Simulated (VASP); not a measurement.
Write the native input for VASP 6.6.1 that does the following.

| Item | Value |
| --- | --- |
| Task | single point |
| Functional | PBEsol |
| Potentials or basis | VASP PAW PBE potentials, release 64 (Cd) |
| Cutoff | 520 eV |
| k mesh | 24 × 24 × 10 |
| Occupations | gaussian, width 0.1 eV |
| Spin | no spin polarisation |
| Dipole correction | no |
| Further INCAR settings | ALGO = Fast; EDIFF = 1e-07; NBANDS = 19 |

The structure of Cd lies in POSCAR:

```
Cd
1.0
    3.1208662739      0.0000000000      0.0000000000
   -1.5604331370      2.7027494751      0.0000000000
    0.0000000000      0.0000000000      5.4083425570
Cd
2
Direct
    0.3333333333      0.6666666667      0.2500000000
    0.6666666667      0.3333333333      0.7500000000
```

This cell differs from its parent crystal: biaxial strain in the a-b plane: +6.0 %.

These files were run (other wordings do the same):

INCAR

```
  ALGO = Fast
  EDIFF = 1E-7
  ENCUT = 520
  GGA = PS
  ISIF = 2
  ISMEAR = 0
  LASPH = T
  LCHARG = T
  LELF = T
  LREAL = F
  LVHAR = T
  LWAVE = F
  NBANDS = 19
  NELM = 100
  PREC = Accurate
  SIGMA = 0.1
```

KPOINTS

```
k-points
0
Gamma
  24 24 10
```

Potentials or basis: VASP PAW PBE potentials, release 64 (Cd).

Command:

```sh
$ cat potpaw_PBE.64/Cd/POTCAR > POTCAR
$ mpirun -np 1 vasp_std > vasp.out
```

It gave:

```json
{"Pressure": "-4.0 GPa", "Band gap on the k mesh": "zero (bands 12 and 13 overlap by 3.52 eV)"}
```

Caveat: the cell differs from its parent crystal (biaxial strain in the a-b plane: +6.0 %); the cell stands under tension; the PAW data sets were made with another functional, which shifts forces and pressure a little.

It took 110 s on 1 thread of AMD EPYC 9R45 96-Core Processor (Zen 5), with other jobs on the host, peak memory 0.33 GiB.
